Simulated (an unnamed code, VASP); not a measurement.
CaMg3S4 in VASP and in the unnamed code

```
CELL_PARAMETERS angstrom
-2.71424 2.71424 5.34371
2.71424 -2.71424 5.34371
2.71424 2.71424 -5.34371
ATOMIC_POSITIONS crystal
Mg 0.75000 0.25000 0.50000
Mg 0.00000 0.00000 0.00000
Mg 0.25000 0.75000 0.50000
S 0.50000 0.00000 0.50000
S 0.76133 0.76133 0.00000
S 0.00000 0.50000 0.50000
S 0.23867 0.23867 0.00000
Ca 0.50000 0.50000 0.00000
```

Alike in both runs: task single point; functional r2SCAN; k mesh 6 × 6 × 6; no spin polarisation.

|  | VASP | unnamed code |
| --- | --- | --- |
| version | VASP 6.6.1 | unnamed code |
| potentials or method | VASP PAW PBE potentials, release 64 (Mg, S, Ca_sv) | plane waves, PAW |
| plane-wave cutoff (eV) | 520 | 500 |
| occupations | gaussian, width 0.01 eV | fixed |
| valence electrons in the cell | 40 | 64 |

|  | VASP | unnamed code | unnamed code less VASP |
| --- | --- | --- | --- |
| gap on the k mesh at the Fermi level (eV) | 3.01 | 3.05 | +0.039 |
| pressure (GPa) | -2.2 | -2.1 | +0.17 |
| rms of the force components (eV/Å) | 0.015 | 0.005 | -0.0103 |

VASP's potentials were made for PBE, not for r2SCAN. VASP's potentials hold 40 valence electrons a cell and the unnamed code's 64, so a difference there can come from the potentials and not from the codes.

Time and hardware:

|  | VASP | unnamed code |
| --- | --- | --- |
| wall time | not given | 20 s |
| run on | 1 core | 2 threads |
| processor | Intel Xeon 8259CL | Arm Neoverse N1 |
| launch command | `mpirun -np 1 vasp_std > vasp.out` | `dft run input.yaml --threads 2 --pin off --max-ram 3686MiB --backend cpu --events-out ev --progress --plain --runs-dir out` |

Each run was timed once on a shared host, so it is rough. A time includes anything else that the run computed. The unnamed code was a development build. These times show the scale of the cost.
